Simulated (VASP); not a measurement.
Wanted: the native input for a VASP 6.6.1 run.

| Item | Value |
| --- | --- |
| Task | single point |
| Functional | PBE |
| Potentials or basis | VASP PAW PBE potentials, release 64 (Hf_pv, O) |
| Cutoff | 600 eV |
| k mesh | 6 × 6 × 6 |
| Occupations | gaussian, width 0.01 eV |
| Spin | no spin polarisation |
| Dipole correction | no |
| Further INCAR settings | ALGO = Normal; EDIFF = 1e-06; NBANDS = 18 |

The structure of HfO2 lies in POSCAR:

```
HfO2
1.0
    0.0000000000      2.5229174948      2.5229174948
    2.5229174948      0.0000000000      2.5229174948
    2.5229174948      2.5229174948      0.0000000000
Hf O
1 2
Direct
    0.0000000000      0.0000000000      0.0000000000
    0.2500000000      0.2500000000      0.2500000000
    0.7500000000      0.7500000000      0.7500000000
```

One way to write it, as run:

INCAR

```
SYSTEM = HfO2
  ALGO = Normal
  EDIFF = 1E-6
  ENCUT = 600
  GGA = PE
  GGA_COMPAT = .FALSE.
  ISIF = 2
  ISMEAR = 0
  LASPH = .TRUE.
  LCHARG = .FALSE.
  LREAL = .FALSE.
  LWAVE = .FALSE.
  NBANDS = 18
  NELM = 120
  PREC = Accurate
  SIGMA = 0.01
```

KPOINTS

```
k-points
0
G
  6 6 6
  0 0 0
```

Potentials or basis: VASP PAW PBE potentials, release 64 (Hf_pv, O).

Run with:

```bash
$ cat potpaw_PBE.64/Hf_pv/POTCAR potpaw_PBE.64/O/POTCAR > POTCAR
$ mpirun -np 1 vasp_std > vasp.out
```

It gave:

```
Pressure               : 3.9 GPa
Band gap on the k mesh : 3.84 eV
```

Caveat: the cell stands under pressure; spin-orbit coupling is left out, which moves the levels of the heavy elements.

It took 24 s on 1 thread of Intel(R) Xeon(R) Processor (Emerald Rapids), with other jobs on the host, peak memory 0.17 GiB.
